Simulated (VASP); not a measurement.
A run of VASP 6.6.1:

File INCAR:

```
PREC = Accurate
ENCUT = 520
EDIFF = 1E-6
ISMEAR = 0
SIGMA = 0.05
LREAL = F
LASPH = T
NELM = 80
ALGO = Normal
ISIF = 2
LWAVE = F
LCHARG = F
GGA = PE
NBANDS = 28
```

Contents of KPOINTS:

```
Automatic mesh
0
Gamma
  6 6 6
```

POSCAR

```
BaTiO3
1.0
    3.9776907039      0.0000000000      0.0000000000
    0.0000000000      3.9776907039      0.0000000000
    0.0000000000      0.0000000000      4.1337671307
Ba Ti O
1 1 3
Direct
    0.0000000000      0.0000000000     -0.0062150910
    0.5000000000      0.5000000000      0.4763766399
    0.5000000000      0.5000000000      0.0349588170
    0.5000000000      0.0000000000      0.5189398171
    0.0000000000      0.5000000000      0.5189398171
```

Potentials or basis: VASP PAW PBE potentials, release 64 (Ba_sv, Ti_sv, O).

Command:

```console
$ cat potpaw_PBE.64/Ba_sv/POTCAR potpaw_PBE.64/Ti_sv/POTCAR potpaw_PBE.64/O/POTCAR > POTCAR
$ mpirun -np 1 vasp_std > vasp.out
```

Hardware: 1 thread of Intel(R) Xeon(R) Platinum 8259CL CPU @ 2.50GHz (Skylake/Cascade Lake), on a shared host.

**Question.** Estimate the wall time of this run.

**Answer.** It took 97 s on 1 thread of Intel(R) Xeon(R) Platinum 8259CL CPU @ 2.50GHz (Skylake/Cascade Lake), on a shared host, peak memory 0.22 GiB. Counts: scf iterations 16, k points 40.
